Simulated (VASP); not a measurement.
# Hf (Im-3m) in VASP: a series of runs

Aim: see how the results for Hf move with the level of theory and the settings. Levels: PBEsol-based global hybrid with 25 % exact exchange, B3LYP. Tasks: single point.

Everything below comes from runs of VASP 6.6.1. Logs are shortened: lines on timing, memory, paths and dates and some standing lists are left out, and cuts for length are marked.

### 1 The cell of the first run

Symmetry: Im-3m, No. 229, cubic system. Conventional cell: a = 3.505 Å, b = 3.505 Å, c = 3.505 Å, α = 90.00°, β = 90.00°, γ = 90.00°. Hf (site symmetry m-3m) has 14 Hf at 3.04 to 3.50 Å within 4.0 Å.

This isn't the form of Hf at room conditions, which is hcp.

### 2 Single point, PBEsol-based global hybrid with 25 % exact exchange

Contents of POSCAR:

```
Hf
1.0
   -1.7523788549      1.7523788549      1.7523788549
    1.7523788549     -1.7523788549      1.7523788549
    1.7523788549      1.7523788549     -1.7523788549
Hf
1
Direct
    0.0000000000      0.0000000000      0.0000000000
```

Contents of INCAR.step1:

```
SYSTEM = Hf
ALGO = Normal ; EDIFF = 1E-5
ENCUT = 520 ; GGA = PE
ISIF = 2 ; ISMEAR = -1
LASPH = .TRUE. ; LCHARG = .FALSE.
LREAL = .FALSE. ; LWAVE = .TRUE.
NBANDS = 11 ; NELM = 60
PREC = Accurate ; SIGMA = 0.05
```

Contents of INCAR.step2:

```
SYSTEM = Hf
AEXX = 0.25 ; ALGO = Normal
EDIFF = 1E-6 ; ENCUT = 520
GGA = PS ; ISIF = 2
ISMEAR = -1 ; ISTART = 1
LASPH = .TRUE. ; LCHARG = .FALSE.
LHFCALC = .TRUE. ; LREAL = .FALSE.
LWAVE = .FALSE. ; NBANDS = 11
NELM = 60 ; PREC = Accurate
PRECFOCK = Normal ; SIGMA = 0.05
```

Contents of KPOINTS:

```
k-points
0
G
  5 5 5
  0 0 0
```

Potentials or basis: VASP PAW PBE potentials, release 64 (Hf_pv).

The run is started by

```sh
$ cat potpaw_PBE.64/Hf_pv/POTCAR > POTCAR
$ cp INCAR.step1 INCAR
$ mpirun -np 1 vasp_std > vasp.out
$ cp INCAR.step2 INCAR
$ mpirun -np 1 vasp_std > vasp.out
```

OUTCAR:

```text
SYSTEM = Hf
   AEXX = 0.25
   EDIFF = 1E-6
   ENCUT = 520
   GGA = PS
   ISIF = 2
   ISMEAR = -1
   ISTART = 1
   LASPH = .TRUE.
   LHFCALC = .TRUE.
   LREAL = .FALSE.
   NELM = 60
   PREC = Accurate
   PRECFOCK = Normal

 ion  position               nearest neighbor table
   1  0.000  0.000  0.000-

  LATTYP: Found a body centered cubic cell.
 ALAT       =     3.5047577098

  Lattice vectors:

 A1 = (  -1.7523788549,   1.7523788549,   1.7523788549)
 A2 = (   1.7523788549,  -1.7523788549,   1.7523788549)
 A3 = (   1.7523788549,   1.7523788549,  -1.7523788549)

Analysis of symmetry for initial positions (statically):
=====================================================================
 Subroutine PRICEL returns:
 Original cell was already a primitive cell.

 Routine SETGRP: Setting up the symmetry group for a
 body centered cubic supercell.

 Subroutine GETGRP returns: Found 48 space group operations
 (whereof 48 operations were pure point group operations)
 out of a pool of 48 trial point group operations.

The static configuration has the point symmetry O_h .

Analysis of symmetry for dynamics (positions and initial velocities):
=====================================================================
 Subroutine PRICEL returns:
 Original cell was already a primitive cell.

 Routine SETGRP: Setting up the symmetry group for a
 body centered cubic supercell.

 Subroutine GETGRP returns: Found 48 space group operations
 (whereof 48 operations were pure point group operations)
 out of a pool of 48 trial point group operations.

The dynamic configuration has the point symmetry O_h .

 Subroutine INISYM returns: Found 48 space group operations
 (whereof 48 operations are pure point group operations),
 and found     1 'primitive' translations

----------------------------------------------------------------------------------------

                                     Primitive cell

  volume of cell :      21.5250

  direct lattice vectors                    reciprocal lattice vectors
    -1.752378855  1.752378855  1.752378855     0.000000000  0.285326428  0.285326428
     1.752378855 -1.752378855  1.752378855     0.285326428  0.000000000  0.285326428
     1.752378855  1.752378855 -1.752378855     0.285326428  0.285326428  0.000000000

  length of vectors
     3.035209211  3.035209211  3.035209211     0.403512505  0.403512505  0.403512505
[... 76 lines left out ...]
   NUPDOWN=      -1.0000    fix difference up-down
   EMIN   =  10.00;   EMAX   =-10.00  energy-range for DOS
   EFERMI =   0.00;   METHOD = LEGACY
   ISMEAR =    -1;   SIGMA  =   0.05  broadening in eV -4-tet -1-fermi 0-gaus
   EFERMI_NEDOS =   21; number of points for ismear=-14 and -15
   IALGO  =     38    algorithm
   IMIX   =      1    mixing-type and parameters
     AMIX     =   0.40;   BMIX     =  1.00
     AMIX_MAG =   1.60;   BMIX_MAG =  1.00
  volume/ion in A,a.u.               =      21.53       145.26
  Fermi-wavevector in a.u.,A,eV,Ry     =   1.267925  2.396030 21.873179  1.607633
  Thomas-Fermi vector in A             =   2.401047
   LORBIT       =      0    0 simple, 1 ext, 2 COOP (PROOUT), +10 PAW based schemes
   GGA     = PS    functional components
   LHFCALC =     T    Hartree Fock is set to
   PRECFOCK=normal    Normal, Fast or Accurate (Low or Medium for compatibility)
   ENCUT4O =  -1.0   cutoff for four orbital integrals eV
   NKREDX  =     1    reduce k-point grid by
   NKREDY  =     1    reduce k-point grid by
   NKREDZ  =     1    reduce k-point grid by
   AEXX    =    0.2500 exact exchange contribution
   HFSCREEN=    0.0000 screening length (either q_TF or 0.3 A-1)
   HFSCREENC=   0.0000 screening length for correlation (either q_TF or 0.3 A-1)
   ENCUTFOCK=  -1.0 apply spherical cutoff to Coloumb kernel
   IVDW    =     0    specifies the selected vdW correction
   LEPSILON=     F    determine dielectric tensor
   LRPA    =     F    only Hartree local field effects (RPA)
 non-spin polarized calculation
  energy-cutoff  :      520.00
  volume of cell :       21.53
 maximum number of plane-waves:       603
  NGX = 18; NGY = 18; NGZ = 18

 number of electron       9.9999999 magnetization

 Free energy of the ion-electron system (eV)
  ---------------------------------------------------
  ext. energy  EPLUGINS =         0.00000000
  ---------------------------------------------------
  free energy    TOTEN  =       -12.40214530 eV

  energy without entropy =      -12.38889945  energy(sigma->0) =      -12.39552238

 E-fermi :   4.6399     XC(G=0):  -9.0977

 val. band max:        4.0190651931   @ k =   0.4000   0.0000   0.0000
 cond. band min:       4.6482238085   @ k =   0.4000   0.2000   0.0000
 fundamental gap:      0.6291586154
 Fermi energy:         4.6398685572

 k-point     1 :       0.0000    0.0000    0.0000
  band No.  band energies     occupation
      1     -27.7212      2.00000
      2     -27.7212      2.00000
      3     -27.7212      2.00000
      4      -4.0121      2.00000
      5       7.1607      0.00000
      6       7.1607      0.00000
      7       7.1607      0.00000
      8      10.2008      0.00000
      9      10.2008      0.00000
     10      19.4055      0.00000
     11      19.4055      0.00000
[... 113 lines left out ...]
 k-point    10 :      -0.4000    0.4000    0.4000
  band No.  band energies     occupation
      1     -28.4321      2.00000
      2     -28.3540      2.00000
      3     -28.3540      2.00000
      4       1.4341      2.00000
      5       1.4745      2.00000
      6       9.9463      0.00000
      7       9.9463      0.00000
      8      11.2979      0.00000
      9      12.1353      0.00000
     10      17.0851      0.00000
     11      17.0851      0.00000

------------------------ aborting loop because EDIFF is reached ----------------------------------------

  FORCE on cell =-STRESS in cart. coord.  units (eV):
  Direction    XX          YY          ZZ          XY          YZ          ZX
  --------------------------------------------------------------------------------------
  -------------------------------------------------------------------------------------
  Total       -0.2775362     -0.2775362     -0.2775362      0.0000000      0.0000000      0.0000000
  in kB      -20.6579025    -20.6579025    -20.6579025      0.0000000      0.0000000      0.0000000
  external PRESSURE =     -20.6579025 kB  Pullay stress =       0.0000000 kB

 VOLUME and BASIS-vectors are now :
 -----------------------------------------------------------------------------
  energy-cutoff  :      520.00
  volume of cell :       21.53
      direct lattice vectors                 reciprocal lattice vectors
    -1.752378855  1.752378855  1.752378855     0.000000000  0.285326428  0.285326428
     1.752378855 -1.752378855  1.752378855     0.285326428  0.000000000  0.285326428
     1.752378855  1.752378855 -1.752378855     0.285326428  0.285326428  0.000000000

 POSITION                                       TOTAL-FORCE (eV/Angst)
 -----------------------------------------------------------------------------------
      0.00000      0.00000      0.00000         0.000000      0.000000      0.000000
 -----------------------------------------------------------------------------------
    total drift:                               -0.000000      0.000000      0.000000

  FREE ENERGIE OF THE ION-ELECTRON SYSTEM (eV)
  ---------------------------------------------------
  free  energy   TOTEN  =       -12.4021452995 eV

  energy  without entropy=      -12.3888994525  energy(sigma->0) =      -12.39552238
```

OUTCAR.step1:

```text
SYSTEM = Hf
   EDIFF = 1E-5
   ENCUT = 520
   GGA = PE
   ISIF = 2
   ISMEAR = -1
   LASPH = .TRUE.
[... 341 lines left out ...]
 -----------------------------------------------------------------------------------
      0.00000      0.00000      0.00000         0.000000      0.000000      0.000000
 -----------------------------------------------------------------------------------
    total drift:                               -0.000000     -0.000000     -0.000000

  FREE ENERGIE OF THE ION-ELECTRON SYSTEM (eV)
  ---------------------------------------------------
  free  energy   TOTEN  =        -9.7801757914 eV

  energy  without entropy=       -9.7623781437  energy(sigma->0) =       -9.77127697
```

Run time: 3.4 min. Hardware: 1 thread of AMD EPYC 7R13 (Zen 3), shared host; peak memory 0.12 GiB.

What came out:

```
Free energy            : -12.4021 eV
Pressure               : -2.1 GPa
Band gap on the k mesh : zero (bands 5 and 6 overlap by 3.88 eV)
```

Levels at points of the mesh, in eV from the Fermi level:
| k point | band 1 | band 2 | band 3 | band 4 | band 5 | band 6 | band 7 | band 8 | band 9 | band 10 |
| --- | --- | --- | --- | --- | --- | --- | --- | --- | --- | --- |
| (0.00, 0.00, 0.00) | -32.36 | -32.36 | -32.36 | -8.65 | 2.52 | 2.52 | 2.52 | 5.56 | 5.56 | 14.77 |

Caveat: the k points lie up to 0.51 Å⁻¹ apart, too coarse for converged energies and pressures of a metal; the PAW data sets were made with another functional, which shifts forces and pressure a little; spin-orbit coupling is left out, which moves the levels of the heavy elements.

### 3 Single point, B3LYP

This run uses another cell than the first one, of 22.59 Å³/atom.

Contents of POSCAR:

```
Hf
1.0
   -1.7808379819      1.7808379819      1.7808379819
    1.7808379819     -1.7808379819      1.7808379819
    1.7808379819      1.7808379819     -1.7808379819
Hf
1
Direct
    0.0000000000      0.0000000000      0.0000000000
```

Contents of INCAR.step1:

```
  PREC = Accurate
  ENCUT = 520
  EDIFF = 1E-5
  ISMEAR = -1
  SIGMA = 0.05
  LREAL = F
  LASPH = T
  NELM = 80
  ALGO = Normal
  ISIF = 2
  LWAVE = T
  GGA = PE
  NBANDS = 11
```

Contents of INCAR.step2:

```
  PREC = Accurate
  ENCUT = 520
  EDIFF = 1E-7
  ISMEAR = -1
  SIGMA = 0.05
  LREAL = F
  LASPH = T
  NELM = 80
  ALGO = Normal
  ISIF = 2
  LWAVE = F
  LCHARG = T
  GGA = B3
  LHFCALC = T
  AEXX = 0.2
  AGGAX = 0.72
  AGGAC = 0.81
  ALDAC = 0.19
  PRECFOCK = Normal
  LELF = T
  LVHAR = T
  ISTART = 1
  NBANDS = 11
```

Contents of KPOINTS:

```
Automatic mesh
0
Gamma
  5 5 5
```

Potentials or basis: VASP PAW PBE potentials, release 64 (Hf_pv).

The run is started by

```sh
$ cat potpaw_PBE.64/Hf_pv/POTCAR > POTCAR
$ cp INCAR.step1 INCAR
$ mpirun -np 1 vasp_std > vasp.out
$ cp INCAR.step2 INCAR
$ mpirun -np 1 vasp_std > vasp.out
```

Wall time 3.9 min (1 thread of AMD EPYC 7R13 (Zen 3), shared host); peak memory 0.12 GiB.

The run converged. Its results:

```
Free energy            : -10.4020 eV
Pressure               : -1.2 GPa
Band gap on the k mesh : zero (bands 5 and 6 overlap by 3.37 eV)
```

Levels at points of the mesh, in eV from the Fermi level:
```tsv
k point	band 1	band 2	band 3	band 4	band 5	band 6	band 7	band 8	band 9	band 10
(0.00, 0.00, 0.00)	-32.07	-32.07	-32.07	-8.11	2.13	2.13	2.13	4.96	4.96	14.33
```

Caveat: the k points lie up to 0.50 Å⁻¹ apart, too coarse for converged energies and pressures of a metal; the PAW data sets were made with another functional, which shifts forces and pressure a little; spin-orbit coupling is left out, which moves the levels of the heavy elements.

The gap in the log of VASP goes by the Fermi energy; the results here count the filled bands.